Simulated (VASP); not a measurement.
# Ga3Se (P4/mmm) in VASP: a series of runs

The runs below take Ga3Se through single point, with PBE+D3(BJ).

Everything below comes from runs of VASP 6.6.1. Logs are shortened: lines on timing, memory, paths and dates and some standing lists are left out, and cuts for length are marked.

### Step 1. The cell of the first run

It takes space group P4/mmm (No. 123, tetragonal). Conventional cell: a = 4.853 Å, b = 4.853 Å, c = 3.431 Å, α = 90.00°, β = 90.00°, γ = 90.00°. Within 3.9 Å of Ga (site symmetry mmm) lie 10 Ga at 2.97 to 3.43 Å and 4 Se at 2.97 Å. Ga (site symmetry 4/mmm) has 10 Ga at 2.97 to 3.43 Å and 4 Se at 3.43 Å within 3.9 Å. Within 3.9 Å of Se (site symmetry 4/mmm) lie 12 Ga at 2.97 to 3.43 Å and 2 Se at 3.43 Å.

### Step 2. Single point, PBE+D3(BJ)

Input file INCAR:

```
SYSTEM = Ga3Se
PREC = Accurate
ENCUT = 520
EDIFF = 1E-6
ISMEAR = 0
SIGMA = 0.15
LREAL = .FALSE.
LASPH = .TRUE.
NELM = 80
ALGO = Normal
ISIF = 2
LWAVE = .FALSE.
LCHARG = .TRUE.
GGA = PE
IVDW = 12
LELF = .TRUE.
LVHAR = .TRUE.
NBANDS = 30
```

Input file KPOINTS:

```
Automatic mesh
0
G
  12 12 12
  0 0 0
```

Input file POSCAR:

```
Ga3Se
1.0
    4.8533328067      0.0000000000      0.0000000000
    0.0000000000      4.8533328067      0.0000000000
    0.0000000000      0.0000000000      3.4313062943
Ga Se
3 1
Direct
    0.0000000000      0.5000000000      0.5000000000
    0.5000000000      0.0000000000      0.5000000000
    0.5000000000      0.5000000000      0.0000000000
    0.0000000000      0.0000000000      0.0000000000
```

Potentials or basis: VASP PAW PBE potentials, release 64 (Ga_d, Se).

The run is started by

```console
cat potpaw_PBE.64/Ga_d/POTCAR potpaw_PBE.64/Se/POTCAR > POTCAR
mpirun -np 1 vasp_std > vasp.out
```

OUTCAR:

```text
SYSTEM = Ga3Se
   PREC = Accurate
   ENCUT = 520
   EDIFF = 1E-6
   ISMEAR = 0
   LREAL = .FALSE.
   LASPH = .TRUE.
   NELM = 80
   ISIF = 2
   GGA = PE
   IVDW = 12
 IVDW          = 12

 ion  position               nearest neighbor table
   1  0.000  0.500  0.500-
   2  0.500  0.000  0.500-
   3  0.500  0.500  0.000-
   4  0.000  0.000  0.000-

  LATTYP: Found a simple tetragonal cell.
 ALAT       =     4.8533328067
 C/A-ratio  =     0.7070000000

  Lattice vectors:

 A1 = (   4.8533328067,   0.0000000000,   0.0000000000)
 A2 = (   0.0000000000,   4.8533328067,   0.0000000000)
 A3 = (   0.0000000000,   0.0000000000,   3.4313062943)

Analysis of symmetry for initial positions (statically):
=====================================================================
 Subroutine PRICEL returns:
 Original cell was already a primitive cell.

 Routine SETGRP: Setting up the symmetry group for a
 simple tetragonal supercell.

 Subroutine GETGRP returns: Found 16 space group operations
 (whereof 16 operations were pure point group operations)
 out of a pool of 16 trial point group operations.

The static configuration has the point symmetry D_4h.

Analysis of symmetry for dynamics (positions and initial velocities):
=====================================================================
 Subroutine PRICEL returns:
 Original cell was already a primitive cell.

 Routine SETGRP: Setting up the symmetry group for a
 simple tetragonal supercell.

 Subroutine GETGRP returns: Found 16 space group operations
 (whereof 16 operations were pure point group operations)
 out of a pool of 16 trial point group operations.

The dynamic configuration has the point symmetry D_4h.

 Subroutine INISYM returns: Found 16 space group operations
 (whereof 16 operations are pure point group operations),
 and found     1 'primitive' translations

----------------------------------------------------------------------------------------

                                     Primitive cell

  volume of cell :      80.8239

  direct lattice vectors                    reciprocal lattice vectors
     4.853332807  0.000000000  0.000000000     0.206043978  0.000000000  0.000000000
     0.000000000  4.853332807  0.000000000     0.000000000  0.206043978  0.000000000
     0.000000000  0.000000000  3.431306294     0.000000000  0.000000000  0.291434199

  length of vectors
     4.853332807  4.853332807  3.431306294     0.206043978  0.206043978  0.291434199

  position of ions in fractional coordinates (direct lattice)
     0.000000000  0.500000000  0.500000000
     0.500000000  0.000000000  0.500000000
     0.500000000  0.500000000  0.000000000
     0.000000000  0.000000000  0.000000000

  ion indices of the primitive-cell ions
   primitive index   ion index
                 1           1
                 2           2
                 3           3
                 4           4

----------------------------------------------------------------------------------------

 KPOINTS: Automatic mesh

Automatic generation of k-mesh.
 Grid dimensions read from file:
 generate k-points for:   12   12   12

 Generating k-lattice:

  Cartesian coordinates                     Fractional coordinates (reciprocal lattice)
     0.017170332  0.000000000  0.000000000     0.083333333  0.000000000  0.000000000
     0.000000000  0.017170332  0.000000000     0.000000000  0.083333333  0.000000000
     0.000000000  0.000000000  0.024286183     0.000000000  0.000000000  0.083333333

  Length of vectors
     0.017170332  0.017170332  0.024286183

  Shift w.r.t. Gamma in fractional coordinates (k-lattice)
     0.000000000  0.000000000  0.000000000

 Subroutine IBZKPT returns following result:
 ===========================================

 Found    196 irreducible k-points:

 Following reciprocal coordinates:
            Coordinates               Weight
  0.000000  0.000000  0.000000      1.000000
  0.083333  0.000000  0.000000      4.000000
  0.166667  0.000000  0.000000      4.000000
  0.250000  0.000000  0.000000      4.000000
  0.333333  0.000000  0.000000      4.000000
  0.416667  0.000000  0.000000      4.000000
[... 16 lines left out ...]
  0.333333  0.333333  0.000000      4.000000
  0.416667  0.333333  0.000000      8.000000
 [... further k-points ...]
   k-points           NKPTS =    196   k-points in BZ     NKDIM =    196   number of bands    NBANDS=     30
   number of dos      NEDOS =    301   number of ions     NIONS =      4
   total plane-waves  NPLWV =  36288
   dimension x,y,z NGX =    36 NGY =   36 NGZ =   28
   dimension x,y,z NGXF=    72 NGYF=   72 NGZF=   56
   ions per type =               3   1
   NGX,Y,Z   is equivalent  to a cutoff of  12.33, 12.33, 13.57 a.u.
   NGXF,Y,Z  is equivalent  to a cutoff of  24.66, 24.66, 27.13 a.u.
 SYSTEM =  Ga3Se
   PREC   = accura    normal or accurate (medium, high low for compatibility)
   ISTART =      0    job   : 0-new  1-cont  2-samecut
   ICHARG =      2    charge: 1-file 2-atom 10-const
   ISPIN  =      1    spin polarized calculation?
   LNONCOLLINEAR =      F non collinear calculations
   LSORBIT =      F    spin-orbit coupling
   LASPH  =      T    aspherical Exc in radial PAW
   ENCUT  =  520.0 eV  38.22 Ry    6.18 a.u.   9.02  9.02  6.38*2*pi/ulx,y,z
   NELM   =     80;   NELMIN=  2; NELMDL= -5     # of ELM steps
   EDIFF  = 0.1E-05   stopping-criterion for ELM
   LREAL  =      F    real-space projection
   EDIFFG = 0.1E-04   stopping-criterion for IOM
   NSW    =      0    number of steps for IOM
   IBRION =     -1    ionic relax: 0-MD 1-quasi-New 2-CG
   NFREE  =      0    steps in history (QN), initial steepest desc. (CG)
   ISIF   =      2    stress and relaxation
   ISYM   =      2    0-nonsym 1-usesym 2-fastsym
   POTIM  = 0.5000    time-step for ionic-motion
   TEBEG  =    0.0;   TEEND  =   0.0 temperature during run
   PSTRESS=    0.0 pullay stress
   NELECT =      45.0000    total number of electrons
   NUPDOWN=      -1.0000    fix difference up-down
   EMIN   =  10.00;   EMAX   =-10.00  energy-range for DOS
   EFERMI =   0.00;   METHOD = LEGACY
   ISMEAR =     0;   SIGMA  =   0.15  broadening in eV -4-tet -1-fermi 0-gaus
   EFERMI_NEDOS =   21; number of points for ismear=-14 and -15
   IALGO  =     38    algorithm
   IMIX   =      4    mixing-type and parameters
     AMIX     =   0.40;   BMIX     =  1.00
     AMIX_MAG =   1.60;   BMIX_MAG =  1.00
  volume/ion in A,a.u.               =      20.21       136.36
  Fermi-wavevector in a.u.,A,eV,Ry     =   1.346788  2.545060 24.678750  1.813837
  Thomas-Fermi vector in A             =   2.474591
   LORBIT       =      0    0 simple, 1 ext, 2 COOP (PROOUT), +10 PAW based schemes
   GGA     = PE    functional components
   LHFCALC =     F    Hartree Fock is set to
   AEXX    =    0.0000 exact exchange contribution
   IVDW    =    12    specifies the selected vdW correction
   LEPSILON=     F    determine dielectric tensor
   LRPA    =     F    only Hartree local field effects (RPA)
 non-spin polarized calculation
 Gauss-broadening in eV      SIGMA  =   0.15
  energy-cutoff  :      520.00
  volume of cell :       80.82
 maximum number of plane-waves:      2216
   NGX = 19   NGY = 19   NGZ = 13

 number of electron      45.0000019 magnetization

 Free energy of the ion-electron system (eV)
  ---------------------------------------------------
  ext. energy  EPLUGINS =         0.00000000
  ---------------------------------------------------
  free energy    TOTEN  =       -12.28325040 eV

  energy without entropy =      -12.26790019  energy(sigma->0) =      -12.27557530

 E-fermi :   5.0840     XC(G=0): -10.6379

 val. band max:        5.0749599090   @ k =   0.4167   0.0833   0.5000
 cond. band min:       5.0941226777   @ k =   0.0000   0.0000   0.0833
 fundamental gap:      0.0191627686
 Fermi energy:         5.0839824741

 k-point     1 :       0.0000    0.0000    0.0000
  band No.  band energies     occupation
      1      -9.8929      2.00000
      2      -9.8459      2.00000
      3      -9.8459      2.00000
      4      -9.8459      2.00000
      5      -9.8248      2.00000
      6      -9.7823      2.00000
[... 22 lines left out ...]
     29      11.8894      0.00000
     30      11.8894      0.00000

 k-point     2 :       0.0833    0.0000    0.0000
  band No.  band energies     occupation
      1      -9.8887      2.00000
      2      -9.8457      2.00000
      3      -9.8442      2.00000
      4      -9.8415      2.00000
      5      -9.8229      2.00000
      6      -9.7801      2.00000
[... 22 lines left out ...]
     29      11.6658      0.00000
     30      11.9668      0.00000

 k-point     3 :       0.1667    0.0000    0.0000
  band No.  band energies     occupation
      1      -9.8769      2.00000
      2      -9.8450      2.00000
      3      -9.8396      2.00000
      4      -9.8287      2.00000
      5      -9.8173      2.00000
      6      -9.7738      2.00000
[... 22 lines left out ...]
     29      11.4400      0.00000
     30      12.2605      0.00000

 k-point     4 :       0.2500    0.0000    0.0000
  band No.  band energies     occupation
      1      -9.8600      2.00000
      2      -9.8440      2.00000
      3      -9.8333      2.00000
      4      -9.8088      2.00000
      5      -9.8085      2.00000
      6      -9.7638      2.00000
[... 616 lines left out ...]
     29      10.6379      0.00000
     30      11.8708      0.00000

 k-point    23 :       0.3333    0.3333    0.0000
  band No.  band energies     occupation
      1      -9.8070      2.00000
      2      -9.7975      2.00000
      3      -9.7830      2.00000
      4      -9.7829      2.00000
      5      -9.7760      2.00000
      6      -9.7301      2.00000
[... 22 lines left out ...]
     29      11.5631      0.00000
     30      11.9157      0.00000

 k-point    24 :       0.4167    0.3333    0.0000
  band No.  band energies     occupation
      1      -9.7951      2.00000
      2      -9.7881      2.00000
      3      -9.7794      2.00000
      4      -9.7789      2.00000
      5      -9.7517      2.00000
      6      -9.7261      2.00000
[... 22 lines left out ...]
     29      11.1497      0.00000
     30      11.4203      0.00000

 [... further k-points ...]

------------------------ aborting loop because EDIFF is reached ----------------------------------------

 Edisp (eV)   -1.26457

 E8    (eV) :    -0.5685

  FORCE on cell =-STRESS in cart. coord.  units (eV):
  Direction    XX          YY          ZZ          XY          YZ          ZX
  --------------------------------------------------------------------------------------
  -------------------------------------------------------------------------------------
  Total      -1.62932    -1.62932     0.44871     0.00000     0.00000     0.00000
  in kB     -32.29822   -32.29822     8.89475     0.00000     0.00000     0.00000
  external pressure =      -18.57 kB  Pullay stress =        0.00 kB

 VOLUME and BASIS-vectors are now :
 -----------------------------------------------------------------------------
  energy-cutoff  :      520.00
  volume of cell :       80.82
      direct lattice vectors                 reciprocal lattice vectors
     4.853332807  0.000000000  0.000000000     0.206043978  0.000000000  0.000000000
     0.000000000  4.853332807  0.000000000     0.000000000  0.206043978  0.000000000
     0.000000000  0.000000000  3.431306294     0.000000000  0.000000000  0.291434199

 POSITION                                       TOTAL-FORCE (eV/Angst)
 -----------------------------------------------------------------------------------
      0.00000      2.42667      1.71565         0.000000      0.000000      0.000000
      2.42667      0.00000      1.71565         0.000000      0.000000      0.000000
      2.42667      2.42667      0.00000         0.000000      0.000000      0.000000
      0.00000      0.00000      0.00000         0.000000      0.000000      0.000000
 -----------------------------------------------------------------------------------
    total drift:                                0.000000      0.000000      0.000000

  FREE ENERGIE OF THE ION-ELECTRON SYSTEM (eV)
  ---------------------------------------------------
  free  energy   TOTEN  =       -13.5478157066 eV

  energy  without entropy=      -13.5324655028  energy(sigma->0) =      -13.54014060
```

It took 2 min on 1 thread of Intel Xeon 6975P-C (Granite Rapids), shared host; peak memory 0.48 GiB.

Results:

- Free energy: -13.5478 eV
- Pressure: -1.9 GPa
- Band gap on the k mesh: zero (an odd number of electrons rules out a gap without spin polarisation)
- Dispersion energy per atom: -0.316 eV

(Continued in part 2 of 2.)
